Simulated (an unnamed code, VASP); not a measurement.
**One calculation of NiO2, two programs**

INCAR

```
ALGO = Normal ; EDIFF = 1E-6
ENCUT = 600 ; GGA = PS
GGA_COMPAT = False ; ISIF = 2
ISMEAR = -1 ; ISPIN = 2
LASPH = True ; LCHARG = False
LMAXMIX = 4 ; LORBIT = 11
LREAL = False ; LWAVE = False
MAGMOM = 1 1 0 0 0 0 ; NBANDS = 43
NELM = 200 ; PREC = Accurate
SIGMA = 0.05
```

File KPOINTS:

```
k-points
0
Gamma
  10 10 3
```

POSCAR

```
NiO2
1.0
    2.9121517351      0.0000000000      0.0000000000
   -1.4560758676      2.5219973823      0.0000000000
    0.0000000000      0.0000000000     10.5552700000
Ni O
2 4
Direct
    0.0000000000      0.0000000000      0.5000000000
    0.0000000000      0.0000000000      0.0000000000
    0.3333333333      0.6666666667      0.5890790000
    0.3333333333      0.6666666667      0.9109210000
    0.6666666667      0.3333333333      0.4109210000
    0.6666666667      0.3333333333      0.0890790000
```

File input.yaml:

```yaml
crystal:
  lattice:
    - [2.9121517351, 0.0, 0.0]
    - [-1.4560758676, 2.5219973823, 0.0]
    - [0.0, 0.0, 10.55527]
  atoms:
    - { symbol: Ni, position: [0.0, 0.0, 0.5], spin: 1.0 }
    - { symbol: Ni, position: [0.0, 0.0, 0.0], spin: 1.0 }
    - { symbol: O, position: [0.3333333333, 0.6666666667, 0.589079] }
    - { symbol: O, position: [0.3333333333, 0.6666666667, 0.910921] }
    - { symbol: O, position: [0.6666666667, 0.3333333333, 0.410921] }
    - { symbol: O, position: [0.6666666667, 0.3333333333, 0.089079] }
hamiltonian:
  xc: pbesol
  pseudopotentials: { kind: paw }
magnetization:
  spin_polarized: true
kpoints:
  mp_grid: { grid: [10, 10, 3] }
scf:
  occupations: { method: fermi_dirac, width: 0.05 }
output:
  forces: true
  stress: true
  eigenvalues: true
```

Alike in both runs: task single point; functional PBEsol; k mesh 10 × 10 × 3; occupations fermi-dirac, width 0.05 eV; collinear spin.

|  | VASP | unnamed code |
| --- | --- | --- |
| version | VASP 6.6.1 | unnamed code |
| potentials or method | VASP PAW PBE potentials, release 64 (Ni_sv_GW, O) | unnamed-code PAW |
| plane-wave cutoff (eV) | 600 | 420 |
| valence electrons in the cell | 60 | 60 |

VASP gave:

```
gap on the k mesh at the Fermi level (eV)                     : 0.91
least direct gap on the mesh (eV)                             : 1.20
pressure (GPa)                                                : -16.1
traceless stress, the component that is largest in VASP (GPa) : 6.96
rms of the force components (eV/Å)                            : 0.474
net moment per atom (μB)                                      : 0.00
```

Problem. What did the unnamed code give for the same quantities?

Solution. gap on the k mesh at the Fermi level (eV): 0.91; least direct gap on the mesh (eV): 1.20; pressure (GPa): -15.2; traceless stress, the component that is largest in VASP (GPa): 7.24; rms of the force components (eV/Å): 0.487; net moment per atom (μB): 0.00.

VASP's potentials were made for PBE, not for PBEsol. Atom by atom the forces differ by 0.012 eV/Å (rms over components).

Noted on the unnamed code's run: odd divisions of the mesh miss points on the zone boundary, where band edges often lie, so the gap on the mesh can be too wide.

Time and hardware:

- unnamed code: 7.8 s of wall time on 1 thread of an Intel Xeon at 2.3 GHz, started by `dft run input.yaml --threads 1 --pin off --max-ram 3584MiB --backend cpu --events-out ev --progress --plain --runs-dir out`.

Each time is that of a single run on a shared host, so it is rough. A run may also have computed things that aren't shown. The unnamed code was a development build.
